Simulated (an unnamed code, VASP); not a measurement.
Cu in VASP and in the unnamed code

File INCAR:

```
  PREC = Accurate
  ENCUT = 520
  EDIFF = 1E-7
  ISMEAR = 0
  SIGMA = 0.15
  LREAL = False
  LASPH = True
  NELM = 80
  ALGO = Fast
  ISIF = 2
  LWAVE = False
  LCHARG = False
  NBANDS = 18
```

KPOINTS

```
Automatic mesh
0
Gamma
  20 20 12
```

The input POSCAR:

```
Cu
1.0
   -1.4273957350      1.4273957350      1.3410790631
    1.4273957350     -1.4273957350      1.3410790631
    2.8547914700      2.8547914700      0.0000000000
Cu
2
Direct
    0.0630078636     -0.1440619961      0.0000000000
    0.4369921364      0.6440619961      0.5000000000
```

Input for the unnamed code:

```yaml
crystal:
  lattice:
    - [-1.427395735, 1.427395735, 1.3410790631]
    - [1.427395735, -1.427395735, 1.3410790631]
    - [2.85479147, 2.85479147, 0.0]
  atoms:
    - { symbol: Cu, position: [0.0630078636, -0.1440619961, 0.0] }
    - { symbol: Cu, position: [0.4369921364, 0.6440619961, 0.5] }
basis:
  ecutwfc: 520.0
kpoints:
  mp_grid: { grid: [20, 20, 12] }
hamiltonian:
  xc: lda
  pseudopotentials: { kind: paw, paw: { folder: soft_1 } }
scf:
  occupations: { method: gaussian, width: 0.15 }
output:
  forces: true
  stress: true
  eigenvalues: true
```

Change from the starting cell: mode 1 frozen in at -0.418 Å and mode 5 at -0.109 Å (largest displacements).

Alike in both runs: task single point; functional LDA; k mesh 20 × 20 × 12; occupations gaussian, width 0.15 eV; no spin polarisation.

```csv
,VASP,unnamed code
version,VASP 6.6.1,unnamed code
potentials or method,"VASP PAW LDA potentials, release 64 (Cu)","scalar-relativistic, plane waves, PAW"
plane-wave cutoff (eV),520,520
valence electrons in the cell,22,38
```

The unnamed code gave:

```
gap on the k mesh at the Fermi level (eV)                     : none
pressure (GPa)                                                : 3.3
traceless stress, the component that is largest in VASP (GPa) : -10.97
rms of the force components (eV/Å)                            : 0.304
```

Task: What did VASP give for the same quantities?

Result: gap on the k mesh at the Fermi level (eV): none; pressure (GPa): 4.1; traceless stress, the component that is largest in VASP (GPa): -11.04; rms of the force components (eV/Å): 0.306.

The unnamed code warns that its potentials were made for another functional, while VASP's fit it. LDA's correlation is that of Perdew and Zunger in VASP and of Perdew and Wang (1992) in the unnamed code. Atom by atom the forces differ by 0.002 eV/Å (rms over components). A gap of «none» marks a metal or a gap that the smearing closes. VASP's potentials hold 22 valence electrons a cell and the unnamed code's 38, so a difference there can come from the potentials and not from the codes.

Cost of the runs:

|  | VASP | unnamed code |
| --- | --- | --- |
| wall time | not given | 33 s |
| run on | 1 core | 2 threads |
| processor | Intel Xeon 8259CL | Arm Neoverse V1 |
| launch command | `mpirun -np 1 vasp_std > vasp.out` | `dft run input.yaml --threads 2 --pin off --max-ram 4096MiB --backend cpu --events-out ev --progress --plain --runs-dir out` |

Each run was timed once on a shared host, so it is rough. A time includes anything else that the run computed. The unnamed code was a development build.
